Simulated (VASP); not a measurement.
A run of VASP 6.6.1:

INCAR

```
SYSTEM = PbBrCl
ALGO     = Normal         ! electronic algorithm
DIPOL    = 0.5 0.5 0.300
EDIFF    = 1E-6           ! SCF threshold, eV
ENCUT    = 400            ! plane-wave cutoff, eV
GGA      = PE             ! functional
GGA_COMPAT= .False.      
IDIPOL   = 3            
ISIF     = 2              ! what is computed and relaxed
ISMEAR   = 0              ! smearing method
LASPH    = .True.         ! aspherical terms in the spheres
LCHARG   = .False.        ! write CHGCAR
LDIPOL   = .True.       
LNONCOLLINEAR= .True.         ! non-collinear magnetism
LORBIT   = 11             ! projections on sites
LORBMOM  = .True.       
LREAL    = .False.        ! projectors in reciprocal space
LSORBIT  = .True.         ! spin-orbit coupling
LWAVE    = .False.        ! write WAVECAR
MAGMOM   = 0 0 0 0 0 0 0 0 0 ! initial moments
NBANDS   = 41             ! bands
NELM     = 200            ! most SCF steps
NELMDL   = -8           
PREC     = Accurate       ! precision mode
SIGMA    = 0.01           ! smearing width, eV
```

KPOINTS

```
k-points
0
Gamma
  6 6 1
  0 0 0
```

POSCAR

```
PbBrCl
1.0
    4.3991468089      0.0000000000      0.0000000000
   -2.1995734045      3.8097728915      0.0000000000
    0.0000000000      0.0000000000     29.9845191064
Pb Cl Br
1 1 1
Direct
    0.0000000000      0.0000000000      0.3028466127
    0.3333333333      0.6666666667      0.3512467415
    0.6666666667      0.3333333333      0.2463713124
```

Potentials or basis: VASP PAW PBE potentials, release 64 (Pb_d, Cl, Br).

The run is started by

```bash
$ cat potpaw_PBE.64/Pb_d/POTCAR potpaw_PBE.64/Cl/POTCAR potpaw_PBE.64/Br/POTCAR > POTCAR
$ mpirun -np 1 vasp_ncl > vasp.out
```

Hardware: 1 thread of Intel(R) Xeon(R) Platinum 8259CL CPU @ 2.50GHz (Skylake/Cascade Lake) (shared host).

Problem. Estimate the wall time of this run.

Solution. Run time: 11 min on 1 thread of Intel(R) Xeon(R) Platinum 8259CL CPU @ 2.50GHz (Skylake/Cascade Lake), with other jobs on the host, peak memory 1.2 GiB. Counts: scf iterations 25, k points 10.
